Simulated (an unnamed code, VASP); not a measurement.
# Two plane-wave programs on Rh

File INCAR:

```
SYSTEM = Rh
PREC = Accurate
ENCUT = 520
EDIFF = 1E-6
ISMEAR = 0
SIGMA = 0.15
LREAL = .FALSE.
LASPH = .TRUE.
NELM = 80
ALGO = Fast
ISIF = 2
LWAVE = .FALSE.
LCHARG = .FALSE.
NBANDS = 38
```

KPOINTS

```
regular mesh
0
G
  18 18 6
  0 0 0
```

Contents of POSCAR:

```
Rh
1.0
    2.6838000000      0.0000000000      0.0000000000
   -1.3419000000      2.3242389787      0.0000000000
    0.0000000000      0.0000000000      9.3602000000
Rh
4
Direct
    0.0000000000      0.0000000000      0.0000000000
    0.3333333333      0.6666666667      0.2500000000
    0.0000000000      0.0000000000      0.5000000000
    0.6666666667      0.3333333333      0.7500000000
```

Input for the unnamed code:

```yaml
crystal:
  lattice:
    - [2.6838, 0.0, 0.0]
    - [-1.3419, 2.3242389787, 0.0]
    - [0.0, 0.0, 9.3602]
  atoms:
    - { symbol: Rh, position: [0.0, 0.0, 0.0] }
    - { symbol: Rh, position: [0.3333333333, 0.6666666667, 0.25] }
    - { symbol: Rh, position: [0.0, 0.0, 0.5] }
    - { symbol: Rh, position: [0.6666666667, 0.3333333333, 0.75] }
basis:
  ecutwfc: 420
kpoints:
  mp_grid: { grid: [18, 18, 6] }
hamiltonian:
  xc: lda
  pseudopotentials: { kind: paw, paw: { folder: soft_1 } }
scf:
  occupations: { method: gaussian, width: 0.15 }
output:
  forces: true
  stress: true
  eigenvalues: true
```

Alike in both runs: task single point; functional LDA; k mesh 18 × 18 × 6; occupations gaussian, width 0.15 eV; no spin polarisation.

|  | VASP | unnamed code |
| --- | --- | --- |
| version | VASP 6.6.1 | unnamed code |
| potentials or method | VASP PAW LDA potentials, release 64 (Rh_pv), cutoff 520 eV | scalar-relativistic, plane waves, PAW |
| valence electrons in the cell | 60 | 68 |

The unnamed code gave:

```
gap on the k mesh at the Fermi level (eV)                     : none
pressure (GPa)                                                : -22.5
traceless stress, the component that is largest in VASP (GPa) : -11.70
```

Q: Estimate VASP's values.

A: gap on the k mesh at the Fermi level (eV): none; pressure (GPa): -21.9; traceless stress, the component that is largest in VASP (GPa): -11.75.

LDA's correlation is that of Perdew and Zunger in VASP and of Perdew and Wang (1992) in the unnamed code. A gap of «none» marks a metal or a gap that the smearing closes. VASP's potentials hold 60 valence electrons a cell and the unnamed code's 68, so a difference there can come from the potentials and not from the codes.

Run times:

|  | unnamed code | VASP |
| --- | --- | --- |
| wall time | 16 s | not given |
| run on | 2 threads | 1 core |
| processor | Arm Neoverse N1 | Intel Xeon Platinum 8259CL (Skylake/Cascade Lake) |
| launch command | `dft run input.yaml --threads 2 --pin off --max-ram 4096MiB --backend cpu --events-out ev --progress --plain --runs-dir out` | `mpirun -np 1 vasp_std > vasp.out` |

Each run was timed once on a host shared with other jobs, which can slow it. A time includes anything else that the run computed. The unnamed code was a development build. These times show the scale of the cost.
